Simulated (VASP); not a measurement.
A run of VASP 6.6.1 is set up as follows.

The input INCAR:

```
SYSTEM = SnGe30
PREC = Accurate ; ENCUT = 410
EDIFF = 1E-6 ; ISMEAR = -1
SIGMA = 0.01 ; LREAL = Auto
LASPH = .TRUE. ; NELM = 200
ALGO = Normal ; ISIF = 2
LWAVE = .FALSE. ; LCHARG = .FALSE.
ISPIN = 2 ; MAGMOM = 0.01 0.02 0 0 0.02 0.03 0 0.01 0.01 0 0 0.01 0.01 0.01 0.04 0.03 0.02 0.01 0.04 0.02 0.02 0.02 0.02 0.04 0.02 0.01 0.03 0 0.03 0.01 0
LORBIT = 11 ; NUPDOWN = 1.0
GGA = PE ; NELECT = 435.0
NBANDS = 242 ; GGA_COMPAT = .FALSE.
```

File KPOINTS:

```
regular mesh
0
G
  1 1 1
  0 0 0
```

File POSCAR:

```
SnGe30
1.0
   -5.6721686400      5.6721686400      5.6721686400
    5.6721686400     -5.6721686400      5.6721686400
    5.6721686400      5.6721686400     -5.6721686400
Ge Sn
30 1
Direct
    0.0968876341     -0.1026098723     -0.0691464808
    0.0296287030      0.0938417973      0.6284285123
    0.0036257737      0.4875884649      0.6480734677
   -0.0345330882      0.7533149614      0.2756418399
    0.3515263961     -0.0589480005      0.7443817820
    0.0901509691      0.2459417356      0.3464257896
    0.2657410412      0.7606157845      0.1216644010
    0.5096294175      0.1824263462      0.6259172153
    0.5246441333      0.2624356035      0.2167157005
    0.4163320328      0.4304497371     -0.0669059797
    0.5402588841      0.7775427319      0.7512139131
    0.6791105386     -0.0730012675      0.1302272635
    0.8688915674      0.3194293250      0.0381489892
    0.6173980751      0.4960242155      0.7046592324
    0.7118437861      0.8070312768      0.4906924805
    0.0177806773     -0.1953679572      0.6184147938
   -0.1565700099      0.1633354998      0.4454906334
    0.0466919298      0.5557012141      0.3590990729
   -0.1172354953      0.7241035591     -0.0142543364
    0.1832201343      0.0655129499      0.4426955825
    0.2338963427      0.2071182249      0.1406867550
    0.1552501443      0.3166262525     -0.0551844488
    0.3652602966      0.7990709176      0.9239192860
    0.5410373342      0.0963097247      0.3689597635
    0.5612629317      0.2518712138     -0.0418684660
    0.3186934513      0.4933228678      0.6886779551
    0.8453120498      0.0079236890     -0.0199250070
    0.9835665782      0.4721763703      0.9062377772
    0.7340068260      0.5274023376      0.5153609996
    0.6694925241      0.7046479493      0.2015159585
    0.3853068621      0.8035244171      0.4669195625
```

Potentials or basis: VASP PAW PBE potentials, release 64 (Ge_d, Sn_d).

The run is started by

```bash
$ cat potpaw_PBE.64/Ge_d/POTCAR potpaw_PBE.64/Sn_d/POTCAR > POTCAR
$ mpirun -np 1 vasp_gam > vasp.out
```

**Question.** Predict the largest force.

**Answer.** 0.071 eV/Å.

Forces on the atoms (eV/Å):
```
Ge  -0.004  0.015 -0.009
Ge   0.003 -0.027 -0.025
Ge  -0.011 -0.009 -0.009
Ge  -0.013  0.015 -0.010
Ge   0.000  0.010  0.003
Ge   0.015 -0.019 -0.015
Ge  -0.009  0.011  0.063
Ge   0.033 -0.014 -0.003
Ge   0.007 -0.002 -0.018
Ge   0.014  0.007 -0.010
Ge  -0.054 -0.005  0.016
Ge  -0.028  0.024  0.044
Ge  -0.007 -0.013  0.002
Ge   0.011 -0.029 -0.006
Ge   0.010  0.005  0.012
Ge  -0.008  0.018  0.008
Ge   0.008 -0.008 -0.060
Ge  -0.018  0.005 -0.003
Ge   0.008 -0.003 -0.013
Ge  -0.003 -0.017 -0.010
Ge   0.008  0.001 -0.021
Ge   0.005  0.010 -0.009
Ge  -0.024  0.038  0.055
Ge   0.038 -0.002 -0.033
Ge   0.009  0.006  0.003
Ge   0.040 -0.023 -0.017
Ge  -0.045 -0.022  0.026
Ge   0.006  0.026  0.020
Ge   0.004 -0.006  0.001
Ge  -0.003  0.006  0.012
Sn   0.007  0.001  0.005
```

Caveat: the k points lie up to 0.78 Å⁻¹ apart; the cell carries a net charge on a neutralising background, which shifts energy and pressure; the total moment is fixed, so each spin has its own Fermi level and the state may be an excited one.

The PBE single point behind this (31 atoms in its input) took 23 min (wall time) on one MPI rank of Intel Xeon 8259CL. The host was shared with other jobs.
